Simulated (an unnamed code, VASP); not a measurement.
## PbO in VASP and in the unnamed code

```
Pb O
1.0
     4.12887    0.00000    0.00000
     0.00000    4.12887    0.00000
     0.00000    0.00000    5.00091
Pb O
2 2
Direct
  0.00000 0.50000 0.22608
  0.50000 0.00000 0.77392
  0.00000 0.00000 0.00000
  0.50000 0.50000 0.00000
```

Change from the starting cell: biaxial_xy strain +3.7%.

Alike in both runs: task single point; functional HSE06; k mesh 4 × 4 × 4; no spin polarisation.

|  | VASP | unnamed code |
| --- | --- | --- |
| version | VASP 6.6.1 | unnamed code |
| potentials or method | VASP PAW PBE potentials, release 64 (Pb_d, O) | plane waves, PAW |
| plane-wave cutoff (eV) | 520 | 420 |
| occupations | gaussian, width 0.01 eV | fixed |
| valence electrons in the cell | 40 | 40 |

|  | VASP | unnamed code | unnamed code less VASP |
| --- | --- | --- | --- |
| gap on the k mesh at the Fermi level (eV) | 2.46 | 2.45 | -0.008 |
| pressure (GPa) | -2.6 | -2.7 | -0.12 |
| traceless stress, the component that is largest in VASP (GPa) | 2.52 | 2.57 | +0.046 |
| rms of the force components (eV/Å) | 0.077 | 0.099 | +0.0220 |

Atom by atom the forces differ by 0.022 eV/Å (rms over components). The unnamed code's warnings: stress exchange threshold loose, stress scf threshold loose.

Spin-orbit coupling is off throughout.

Time and hardware:

- unnamed code: 21 s of wall time on 4 threads of an Intel Xeon 6975P-C (Granite Rapids), started by `dft run input.yaml --threads 4 --pin off --max-ram 5529MiB --backend cpu --events-out ev --progress --plain --runs-dir out`.

Each run was timed once on a shared host, so it is rough. A time includes anything else that the run computed. The unnamed code was a development build. These times show the scale of the cost.
